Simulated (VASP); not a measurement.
# LiH13O7 in VASP: further runs, part 2 of 2

VASP 6.6.1.

**4. Single point, PBE**

INCAR

```
ALGO = Normal
EDIFF = 1E-6
ENCUT = 650
GGA = PE
GGA_COMPAT = F
ISIF = 2
ISMEAR = -1
LASPH = T
LCHARG = F
LREAL = F
LWAVE = F
NBANDS = 45
NELM = 120
PREC = Accurate
SIGMA = 0.05
```

KPOINTS

```
k-points
0
Gamma
  1 1 1
```

POSCAR

```
LiH13O7
1.0
    6.6282230000      0.0000000000      0.0000000000
    0.0000000000      6.6282230000      0.0000000000
    0.0000000000      0.0000000000      6.6282230000
O H Li
7 13 1
Direct
    0.4029285074      0.3053608788      0.3312954317
    0.3545595856      0.7001574932      0.6415294114
    0.6400056244     -0.2050474162      0.3213530987
    0.9630032061     -0.1382120064      0.7140827941
    0.7702215209      0.5196113649      1.0829750297
    0.8534866736      0.2186558901      0.7144297951
    0.1275605845      0.4222398673      0.8360008406
    0.5559408608      0.3204478787      0.3369530566
    0.3678059715      0.2767408399      0.4780617671
    0.3639135255      0.7647449399      0.7789870679
    0.3333020027      0.5654154967      0.6840144033
    0.6162285125     -0.2712793459      0.4463187192
    0.5742413917     -0.0696114177      0.3471971296
    0.8423222936     -0.0457286968      0.7043516792
    1.0057597640     -0.1771817273      0.5689911157
    0.7047892022      0.6154590755      1.1735272033
    0.8661446665      0.4404498762      1.1562676754
    0.9765965931      0.2944982388      0.7666157279
    0.7499144190      0.3142320347      0.7317949321
    0.2237251221      0.3117426797      0.8430766436
   -0.0392865478      0.6003268146     -0.1355114335
```

Potentials or basis: VASP PAW PBE potentials, release 64 (O, H, Li_sv).

The run is started by

```bash
cat potpaw_PBE.64/O/POTCAR potpaw_PBE.64/H/POTCAR potpaw_PBE.64/Li_sv/POTCAR > POTCAR
mpirun -np 1 vasp_gam > vasp.out
```

OUTCAR:

```text
EDIFF = 1E-6
   ENCUT = 650
   GGA = PE
   ISIF = 2
   ISMEAR = -1
   LASPH = T
   LREAL = F
   NELM = 120
   PREC = Accurate

 ion  position               nearest neighbor table
   1  0.403  0.305  0.331-   9 1.02   8 1.02
   2  0.355  0.700  0.642-  11 0.95  10 1.01
   3  0.640  0.795  0.321-  12 0.95  13 1.01
   4  0.963  0.862  0.714-  14 1.01  15 1.04  21 2.00
   5  0.770  0.520  0.083-  17 0.96  16 0.98  21 1.99
[... 271 lines left out ...]
  -------------------------------------------------------------------------------------
  Total        1.6243898      5.6697934     -2.5981333      0.3174648     -0.4522774      1.0036053
  in kB        8.9373651     31.1951071    -14.2948856      1.7466861     -2.4884228      5.5218196
  external PRESSURE =       8.6125289 kB  Pullay stress =       0.0000000 kB

 VOLUME and BASIS-vectors are now :
 -----------------------------------------------------------------------------
  energy-cutoff  :      650.00
  volume of cell :      291.20
      direct lattice vectors                 reciprocal lattice vectors
     6.628223000  0.000000000  0.000000000     0.150869999  0.000000000  0.000000000
     0.000000000  6.628223000  0.000000000     0.000000000  0.150869999  0.000000000
     0.000000000  0.000000000  6.628223000     0.000000000  0.000000000  0.150869999

 POSITION                                       TOTAL-FORCE (eV/Angst)
 -----------------------------------------------------------------------------------
      2.67070      2.02400      2.19590         1.537076     -0.469235      1.940958
      2.35010      4.64080      4.25220         1.296963      2.481753      0.867374
      4.24210      5.26912      2.13000        -0.311729      2.421070     -0.324213
      6.38300      5.71212      4.73310        -0.223578     -1.426765     -1.968012
      5.10520      3.44410      0.54998        -0.086939     -0.322431     -1.258869
      5.65710      1.44930      4.73540        -1.004710     -1.440457     -1.082999
[... 13 lines left out ...]
      1.48290      2.06630      5.58810        -0.088370      0.296355      0.478590
      6.36782      3.97910      5.73002        -0.796141      1.377644      0.261241
 -----------------------------------------------------------------------------------
    total drift:                                0.000289     -0.001294      0.000200

  FREE ENERGIE OF THE ION-ELECTRON SYSTEM (eV)
  ---------------------------------------------------
  free  energy   TOTEN  =      -100.2459907212 eV

  energy  without entropy=     -100.2459907212  energy(sigma->0) =     -100.24599072
```

stdout:

```text
POSCAR found type information on POSCAR O H Li
 POSCAR found :  3 types and      21 ions
 scaLAPACK will be used
 -----------------------------------------------------------------------------
|                                                                             |
|                                                                             |
|     You have a (more or less) 'large supercell' and for larger cells it     |
|     might be more efficient to use real-space projection operators.         |
|     Therefore, try LREAL= Auto in the INCAR file.                           |
|     Mind: For very accurate calculation, you might also keep the            |
|     reciprocal projection scheme (i.e. LREAL=.FALSE.).                      |
|                                                                             |
 -----------------------------------------------------------------------------

 LDA part: xc-table for (Slater+PW92), standard interpolation
 POSCAR, INCAR and KPOINTS ok, starting setup
 FFT: planning ... GRIDC
 FFT: planning ... GRID_SOFT
 FFT: planning ... GRID
 WAVECAR not read
 entering main loop
```

It took 36 s on 1 thread of Intel Xeon 8481C, shared host; peak memory 0.41 GiB.

Results:

* Free energy: -100.2460 eV
* Pressure: 0.9 GPa
* Largest force: 2.931 eV/Å

Forces on the atoms (eV/Å):
```
O    1.537 -0.469  1.941
O    1.297  2.482  0.867
O   -0.312  2.421 -0.324
O   -0.224 -1.427 -1.968
O   -0.087 -0.322 -1.259
O   -1.005 -1.440 -1.083
O    2.105 -1.188 -0.091
H   -1.814 -0.101 -0.206
H    0.243  0.349 -1.741
H   -0.163 -0.330 -1.424
H   -0.965 -1.830  0.429
H   -0.659 -0.703  1.346
H    0.587 -1.390 -0.672
H    1.377  0.034 -0.050
H   -0.658  0.819  2.284
H   -0.140  0.638  0.281
H    0.552 -0.412  0.458
H    0.663  0.297  0.180
H   -1.453  0.899  0.292
H   -0.088  0.296  0.479
Li  -0.796  1.378  0.261
```

Stress tensor (GPa, compression positive):
```
 0.89  0.17  0.55
 0.17  3.12 -0.25
 0.55 -0.25 -1.43
```

Levels at points of the mesh, in eV from the Fermi level:
```
           k point  band 27  band 28  band 29  band 30  band 31  band 32
(0.00, 0.00, 0.00)    -2.13    -1.38    -1.32     1.90     4.50     4.71
```

Caveat: the k points lie up to 0.95 Å⁻¹ apart, too coarse for converged energies, forces and pressures; the atoms stand as in a frame of molecular dynamics.

**5. Single point, PBE**

INCAR

```
SYSTEM = LiH13O7
  PREC = Accurate
  ENCUT = 650
  EDIFF = 1E-6
  ISMEAR = -1
  SIGMA = 0.05
  LREAL = .FALSE.
  LASPH = .TRUE.
  NELM = 120
  ALGO = Normal
  ISIF = 2
  LWAVE = .FALSE.
  LCHARG = .FALSE.
  GGA = PE
  NBANDS = 45
  GGA_COMPAT = .FALSE.
```

KPOINTS

```
Automatic mesh
0
G
  1 1 1
  0 0 0
```

POSCAR

```
LiH13O7
1.0
    6.6282230000      0.0000000000      0.0000000000
    0.0000000000      6.6282230000      0.0000000000
    0.0000000000      0.0000000000      6.6282230000
O H Li
7 13 1
Direct
    0.4233412183      0.1171203805      0.3809769225
    0.5177405769      0.8008481308      0.5675880247
    0.7951603318     -0.1189911685      0.3014533458
    0.9734434101     -0.1163358565      0.8721040315
    0.7910415808      0.5483068388      1.0722934337
    0.5787524047      0.1561655364      0.8039560528
    0.2086984702      0.4813658201      0.6363545704
    0.3888975974     -0.0112096410      0.4475709402
    0.3024943488      0.2094226462      0.4239446983
    0.5263250799      0.9108172733      0.6732875463
    0.5010241810      0.6625757763      0.6367166584
    0.7458861900     -0.1459818114      0.4414154442
    0.6793676073     -0.0239883299      0.2712944329
    0.9425452342     -0.0570439468      1.0105876039
    1.0278169579     -0.0134425169      0.7822307729
    0.7613051039      0.6530860534      1.1712943273
    0.8250476787      0.4205048623      1.1509570514
    0.7282645741      0.1885422382      0.8167196547
    0.5022613150      0.2287189191      0.9092331384
    0.2104636492      0.5044791040      0.5007073540
    0.0043601430      0.5732607367     -0.1731082373
```

Potentials or basis: VASP PAW PBE potentials, release 64 (O, H, Li_sv).

The run is started by

```bash
cat potpaw_PBE.64/O/POTCAR potpaw_PBE.64/H/POTCAR potpaw_PBE.64/Li_sv/POTCAR > POTCAR
mpirun -np 1 vasp_gam > vasp.out
```

OUTCAR:

```text
SYSTEM = LiH13O7
   PREC = Accurate
   ENCUT = 650
   EDIFF = 1E-6
   ISMEAR = -1
   LREAL = .FALSE.
   LASPH = .TRUE.
   NELM = 120
   ISIF = 2
   GGA = PE

 ion  position               nearest neighbor table
   1  0.423  0.117  0.381-   8 0.99   9 1.05
   2  0.518  0.801  0.568-  10 1.01  11 1.03
   3  0.795  0.881  0.301-  12 1.00  13 1.01
   4  0.973  0.884  0.872-  15 0.97  14 1.02  21 2.09
   5  0.791  0.548  0.072-  16 0.98  17 1.02  21 2.16
   6  0.579  0.156  0.804-  19 0.99  18 1.02
   7  0.209  0.481  0.636-  20 0.91  21 1.95
   8  0.389  0.989  0.448-   1 0.99
   9  0.302  0.209  0.424-   1 1.05
  10  0.526  0.911  0.673-   2 1.01
[... 268 lines left out ...]
  in kB      -37.1610931    -27.7797190     -4.3812290      9.5987375    -10.3345106     15.5871708
  external PRESSURE =     -23.1073470 kB  Pullay stress =       0.0000000 kB

 VOLUME and BASIS-vectors are now :
 -----------------------------------------------------------------------------
  energy-cutoff  :      650.00
  volume of cell :      291.20
      direct lattice vectors                 reciprocal lattice vectors
     6.628223000  0.000000000  0.000000000     0.150869999  0.000000000  0.000000000
     0.000000000  6.628223000  0.000000000     0.000000000  0.150869999  0.000000000
     0.000000000  0.000000000  6.628223000     0.000000000  0.000000000  0.150869999

 POSITION                                       TOTAL-FORCE (eV/Angst)
 -----------------------------------------------------------------------------------
      2.80600      0.77630      2.52520        -2.475021      1.581100      0.096375
      3.43170      5.30820      3.76210         0.368749     -1.152016      1.922554
      5.27050      5.83952      1.99810        -1.165777      1.239745     -0.116414
      6.45220      5.85712      5.78050        -0.340913      0.382063      1.263794
      5.24320      3.63430      0.47918         0.930608     -2.979048     -0.220514
      3.83610      1.03510      5.32880         1.482119      0.265710      0.522645
[... 13 lines left out ...]
      1.39500      3.34380      3.31880        -0.052961      0.816208     -3.435078
      0.02890      3.79970      5.48082         0.480581      0.384420     -0.335568
 -----------------------------------------------------------------------------------
    total drift:                               -0.000087      0.000654      0.000506

  FREE ENERGIE OF THE ION-ELECTRON SYSTEM (eV)
  ---------------------------------------------------
  free  energy   TOTEN  =       -99.9660060437 eV

  energy  without entropy=      -99.9660060387  energy(sigma->0) =      -99.96600604
```

stdout:

```text
POSCAR found type information on POSCAR O H Li
 POSCAR found :  3 types and      21 ions
 scaLAPACK will be used
 -----------------------------------------------------------------------------
|                                                                             |
|                                                                             |
|     You have a (more or less) 'large supercell' and for larger cells it     |
|     might be more efficient to use real-space projection operators.         |
|     Therefore, try LREAL= Auto in the INCAR file.                           |
|     Mind: For very accurate calculation, you might also keep the            |
|     reciprocal projection scheme (i.e. LREAL=.FALSE.).                      |
|                                                                             |
 -----------------------------------------------------------------------------

 LDA part: xc-table for (Slater+PW92), standard interpolation
 POSCAR, INCAR and KPOINTS ok, starting setup
 FFT: planning ... GRIDC
 FFT: planning ... GRID_SOFT
 FFT: planning ... GRID
 WAVECAR not read
 entering main loop
```

It took 39 s on 1 thread of Intel Xeon 8481C, shared host; peak memory 0.41 GiB.

What came out:

| Item | Value |
| --- | --- |
| Free energy | -99.9660 eV |
| Pressure | -2.3 GPa |
| Largest force | 4.277 eV/Å |

Forces in eV/Å, atoms in the order of the input:
```
O   -2.475  1.581  0.096
O    0.369 -1.152  1.923
O   -1.166  1.240 -0.116
O   -0.341  0.382  1.264
O    0.931 -2.979 -0.221
O    1.482  0.266  0.523
O   -0.703 -0.767  4.149
H    0.143 -0.006 -0.319
H    2.189 -1.070 -0.405
H    0.053 -0.904 -0.244
H   -0.524  1.713 -0.709
H    0.151 -0.498 -0.227
H    0.849 -0.601 -0.126
H    0.517 -0.698 -1.600
H    0.118  0.032  0.343
H    0.139  0.813  0.608
H   -0.643  1.827 -0.725
H   -2.168 -0.249  0.082
H    0.651 -0.130 -0.524
H   -0.053  0.816 -3.435
Li   0.481  0.384 -0.336
```

Stress tensor (GPa, compression positive):
```
-3.72  0.96  1.56
 0.96 -2.78 -1.03
 1.56 -1.03 -0.44
```

Caveat: the k points lie up to 0.95 Å⁻¹ apart, too coarse for converged energies, forces and pressures.

**6. Overview**

| cell | pressure (GPa) | largest force (eV/Å) |
| --- | --- | --- |
| as given, atomic positions A | -1.5 | 3.37 |
| as given, atomic positions B | 0.7 | 4.03 |
| as given, atomic positions C | 0.9 | 2.93 |
| as given, atomic positions D | -2.3 | 4.28 |

Alike in all rows: task single point; level PBE; potentials or basis VASP PAW PBE potentials, release 64 (O, H, Li_sv); no spin polarisation; k mesh 1 × 1 × 1; cutoff (eV) 650; smearing fermi-dirac 0.05 eV.

Caveats: all runs use coarse meshes; the atoms stand as in a frame of molecular dynamics (at least some runs).

Total energies depend on the potentials used, so only differences within one code and one set of settings carry meaning.
